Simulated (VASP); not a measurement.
# Si (I4_1/amd) in VASP: notebook, part 2 of 2

VASP 6.6.1. Earlier steps stand in the parts before.

### Step 3. Relaxation of shape and atoms at fixed volume, PBE

This run uses another cell than the first one, of 11.98 Å³/atom.

Contents of INCAR:

```
SYSTEM = Si
PREC = Accurate
ENCUT = 600
EDIFF = 1E-7
ISMEAR = -1
SIGMA = 0.1
LREAL = .False.
LASPH = .True.
NELM = 60
ALGO = Normal
ISIF = 4
LWAVE = .False.
LCHARG = .False.
GGA = PE
IBRION = 2
NSW = 50
EDIFFG = -0.005
```

Contents of KPOINTS:

```
regular mesh
0
Gamma
  18 18 18
  0 0 0
```

Contents of POSCAR:

```
Si
1.0
   -2.2173968625      2.2173968625      1.2181289510
    2.2173968625     -2.2173968625      1.2181289510
    2.2173968625      2.2173968625     -1.2181289510
Si
2
Direct
   -0.3750000000     -0.1250000000     -0.2500000000
    0.3750000000      0.1250000000      0.2500000000
```

Potentials or basis: VASP PAW PBE potentials, release 64 (Si).

Started as:

```
$ cat potpaw_PBE.64/Si/POTCAR > POTCAR
$ mpirun -np 1 vasp_std > vasp.out
```

OUTCAR:

```text
SYSTEM = Si
   PREC = Accurate
   ENCUT = 600
   EDIFF = 1E-7
   ISMEAR = -1
   LREAL = .False.
   LASPH = .True.
   NELM = 60
   ISIF = 4
   GGA = PE
   IBRION = 2
   NSW = 50
   EDIFFG = -0.005

 ion  position               nearest neighbor table
   1  0.625  0.875  0.750-   2 2.30   2 2.30   2 2.30   2 2.30   2 2.87   2 2.87   2 2.87   2 2.87

   2  0.375  0.125  0.250-   1 2.30   1 2.30   1 2.30   1 2.30   1 2.87   1 2.87   1 2.87   1 2.87

  LATTYP: Found a body centered tetragonal cell.
 ALAT       =     4.4347937250
 C/A-ratio  =     0.5493508950

  Lattice vectors:

 A1 = (  -2.2173968625,   2.2173968625,   1.2181289510)
 A2 = (   2.2173968625,  -2.2173968625,   1.2181289510)
 A3 = (   2.2173968625,   2.2173968625,  -1.2181289510)

Analysis of symmetry for initial positions (statically):
=====================================================================
 Subroutine PRICEL returns:
 Original cell was already a primitive cell.

 Routine SETGRP: Setting up the symmetry group for a
 body centered tetragonal supercell.

 Subroutine GETGRP returns: Found 16 space group operations
 (whereof  4 operations were pure point group operations)
 out of a pool of 16 trial point group operations.

The static configuration has the point symmetry C_2h.
 The point group associated with its full space group is D_4h.

Analysis of symmetry for dynamics (positions and initial velocities):
=====================================================================
 Subroutine PRICEL returns:
 Original cell was already a primitive cell.

 Routine SETGRP: Setting up the symmetry group for a
 body centered tetragonal supercell.

 Subroutine GETGRP returns: Found 16 space group operations
 (whereof  4 operations were pure point group operations)
 out of a pool of 16 trial point group operations.

The dynamic configuration has the point symmetry C_2h.
[... 132 lines left out ...]
 non-spin polarized calculation
  energy-cutoff  :      600.00
  volume of cell :       23.96
 maximum number of plane-waves:       812
   NGX = 13   NGY = 13   NGZ = 13

--------------------------------------- Ionic step        1  -------------------------------------------

 number of electron       8.0000000 magnetization

 Free energy of the ion-electron system (eV)
  ---------------------------------------------------
  ext. energy  EPLUGINS =         0.00000000
  ---------------------------------------------------
  free energy    TOTEN  =        -9.50167749 eV

  energy without entropy =       -9.48013550  energy(sigma->0) =       -9.49090650

------------------------ aborting loop because EDIFF is reached ----------------------------------------

  FORCE on cell =-STRESS in cart. coord.  units (eV):
  Direction    XX          YY          ZZ          XY          YZ          ZX
  --------------------------------------------------------------------------------------
  -------------------------------------------------------------------------------------
  Total        7.2324973      7.2324973      6.2160930      0.0000000      0.0000000      0.0000000
  in kB      483.6806873    483.6806873    415.7076077      0.0000000      0.0000000      0.0000000
  external PRESSURE =     461.0229941 kB  Pullay stress =       0.0000000 kB
[... 59 lines left out ...]
--------------------------------------- Ionic step        3  -------------------------------------------

 number of electron       8.0000000 magnetization

 Free energy of the ion-electron system (eV)
  ---------------------------------------------------
  ext. energy  EPLUGINS =         0.00000000
  ---------------------------------------------------
  free energy    TOTEN  =        -9.50787683 eV

  energy without entropy =       -9.48589209  energy(sigma->0) =       -9.49688446

 E-fermi :  12.5018     XC(G=0): -11.9033

 val. band max:       12.4988814520   @ k =   0.4444   0.3889   0.0556
 cond. band min:      12.5039510684   @ k =   0.2222   0.0556   0.0000
 fundamental gap:      0.0050696164
 Fermi energy:        12.5018035917

 k-point     1 :       0.0000    0.0000    0.0000
  band No.  band energies     occupation
      1      -3.5276      2.00000
      2       9.3238      2.00000
      3       9.3238      2.00000
      4      10.9188      2.00000
      5      12.8531      0.05792
      6      20.6820      0.00000
      7      23.1707      0.00000
      8      23.3616      0.00000
[... 243 lines left out ...]
 k-point    24 :      -0.2222    0.0556    0.0000
  band No.  band energies     occupation
      1      -2.4539      2.00000
      2       7.5134      2.00000
      3       8.9815      2.00000
      4      13.4858      0.00011
      5      15.7624      0.00000
      6      17.5748      0.00000
      7      17.6888      0.00000
      8      20.6273      0.00000

 [... further k-points ...]

------------------------ aborting loop because EDIFF is reached ----------------------------------------

  FORCE on cell =-STRESS in cart. coord.  units (eV):
  Direction    XX          YY          ZZ          XY          YZ          ZX
  --------------------------------------------------------------------------------------
  -------------------------------------------------------------------------------------
  Total        6.8361724      6.8361724      6.8439620     -0.0000000     -0.0000000     -0.0000000
  in kB      457.1760533    457.1760533    457.6969889     -0.0000000     -0.0000000     -0.0000000
  external PRESSURE =     457.3496985 kB  Pullay stress =       0.0000000 kB
[... 17 lines left out ...]
  FREE ENERGIE OF THE ION-ELECTRON SYSTEM (eV)
  ---------------------------------------------------
  free  energy   TOTEN  =        -9.5078768291 eV

  energy  without entropy=       -9.4858920876  energy(sigma->0) =       -9.49688446

 reached required accuracy - stopping structural energy minimisation
```

OSZICAR:

```text
N       E                     dE             d eps       ncg     rms          rms(c)
DAV:   1     0.678954306068E+01    0.67895E+01   -0.39802E+03  7696   0.962E+02
DAV:   2    -0.936175690396E+01   -0.16151E+02   -0.15617E+02 11048   0.851E+01
DAV:   3    -0.954082364228E+01   -0.17907E+00   -0.17665E+00 10928   0.105E+01
[... 20 lines left out ...]
DAV:   2    -0.950801319483E+01    0.31242E-03   -0.56786E-04  9736   0.203E-01    0.602E-02
DAV:   3    -0.950787551853E+01    0.13768E-03   -0.36197E-04 11696   0.113E-01    0.542E-03
DAV:   4    -0.950787670152E+01   -0.11830E-05   -0.12770E-05  9176   0.330E-02    0.404E-03
DAV:   5    -0.950787683871E+01   -0.13719E-06   -0.47416E-08 10864   0.242E-03    0.101E-03
DAV:   6    -0.950787682906E+01    0.96478E-08   -0.37053E-08  5600   0.126E-03
   3 F= -.95078768E+01 E0= -.94968845E+01  d E =-.619934E-02
```

It took 2.5 min on 1 thread of Intel Xeon 6975P-C (Granite Rapids), shared host; peak memory 0.22 GiB.

Results:

* Free energy: -9.5079 eV
* Energy gained by relaxing: 3.1 meV/atom
* Ionic steps: 3
* Pressure after relaxing: 45.7 GPa
* Band gap on the k mesh: zero (bands 4 and 5 overlap by 7.82 eV)

The path:
| step | energy change (eV) | largest force (eV/Å) | pressure (GPa) | volume (Å³) |
| --- | --- | --- | --- | --- |
| 1 | 0.0000 | 0.0000 | 46.10 | 23.96 |
| 2 | -0.0054 | 0.0000 | 45.67 | 23.96 |
| 3 | -0.0062 | 0.0000 | 45.73 | 23.96 |

Final structure:
```yaml
crystal:
  lattice:
    - [-2.23097, 2.23097, 1.20336]
    - [2.23097, -2.23097, 1.20336]
    - [2.23097, 2.23097, -1.20336]
  atoms:
    - { symbol: Si, position: [0.62500, 0.87500, 0.75000] }
    - { symbol: Si, position: [0.37500, 0.12500, 0.25000] }
```

### Step 4. Relaxation of shape and atoms at fixed volume, PBE

This run uses another cell than the first one, of 13.51 Å³/atom.

Contents of INCAR:

```
SYSTEM = Si
ALGO     = Normal         ! electronic algorithm
EDIFF    = 1E-6           ! SCF threshold, eV
EDIFFG   = -0.005         ! ionic threshold
ENCUT    = 600            ! plane-wave cutoff, eV
GGA      = PE             ! functional
IBRION   = 2              ! ionic algorithm
ISIF     = 4              ! what is computed and relaxed
ISMEAR   = -1             ! smearing method
LASPH    = .True.         ! aspherical terms in the spheres
LCHARG   = .False.        ! write CHGCAR
LREAL    = .False.        ! projectors in reciprocal space
LWAVE    = .False.        ! write WAVECAR
NELM     = 100            ! most SCF steps
NSW      = 50             ! ionic steps
PREC     = Accurate       ! precision mode
SIGMA    = 0.1            ! smearing width, eV
```

Contents of KPOINTS:

```
k-points
0
Gamma
  18 18 18
  0 0 0
```

Contents of POSCAR:

```
Si
1.0
   -2.3083737047      2.3083737047      1.2681071607
    2.3083737047     -2.3083737047      1.2681071607
    2.3083737047      2.3083737047     -1.2681071607
Si
2
Direct
   -0.3750000000     -0.1250000000     -0.2500000000
    0.3750000000      0.1250000000      0.2500000000
```

Started as:

```
$ cat potpaw_PBE.64/Si/POTCAR > POTCAR
$ mpirun -np 1 vasp_std > vasp.out
```

Wall time 2.1 min (1 thread of Intel Xeon 6975P-C (Granite Rapids), shared host); peak memory 0.23 GiB.

Results (log left out):

```yaml
Free_energy: -10.0956 eV
Energy_gained_by_relaxing: 0.7 meV/atom
Ionic_steps: 3
Pressure_after_relaxing: 18.1 GPa
Band_gap_on_the_k_mesh: zero (bands 4 and 5 overlap by 7.12 eV)
```

The path:
```
step  energy change (eV)  largest force (eV/Å)  pressure (GPa)  volume (Å³)
   1              0.0000                0.0000           18.25        27.03
   2             -0.0015                0.0000           18.12        27.03
   3             -0.0015                0.0000           18.11        27.03
```

Final structure:
```
CELL_PARAMETERS angstrom
-2.31668 2.31668 1.25903
2.31668 -2.31668 1.25903
2.31668 2.31668 -1.25903
ATOMIC_POSITIONS crystal
Si 0.62500 0.87500 0.75000
Si 0.37500 0.12500 0.25000
```

Levels at points of the mesh, in eV from the Fermi level:
| k point | band 2 | band 3 | band 4 | band 5 | band 6 | band 7 |
| --- | --- | --- | --- | --- | --- | --- |
| (0.00, 0.00, 0.00) | -2.84 | -2.84 | -1.85 | 1.00 | 7.95 | 9.80 |
| (0.50, 0.00, 0.00) | -7.37 | -2.36 | -1.83 | -1.24 | 0.74 | 5.02 |
| (0.50, 0.50, 0.00) | -11.51 | 0.16 | 0.16 | 2.58 | 2.58 | 9.66 |
| (0.50, 0.50, 0.50) | -8.79 | -7.60 | -7.60 | 6.59 | 6.59 | 14.45 |

### Step 5. Overview

```tsv
cell	gap on the mesh (eV)	pressure (GPa)
relaxed from a = 3.214 Å, angles 97.5, 97.5, 137.5°, 2 atoms	none	93.9
relaxed from a = 3.364 Å, angles 97.5, 97.5, 137.5°, 2 atoms	none	45.7
relaxed from a = 3.502 Å, angles 97.5, 97.5, 137.5°, 2 atoms	none	18.1
```

Alike in all rows: task relaxation of shape and atoms at fixed volume; level PBE; potentials or basis VASP PAW PBE potentials, release 64 (Si); no spin polarisation; k mesh 18 × 18 × 18; cutoff (eV) 600; smearing fermi-dirac 0.1 eV.

Total energies depend on the potentials used, so only differences within one code and one set of settings carry meaning.
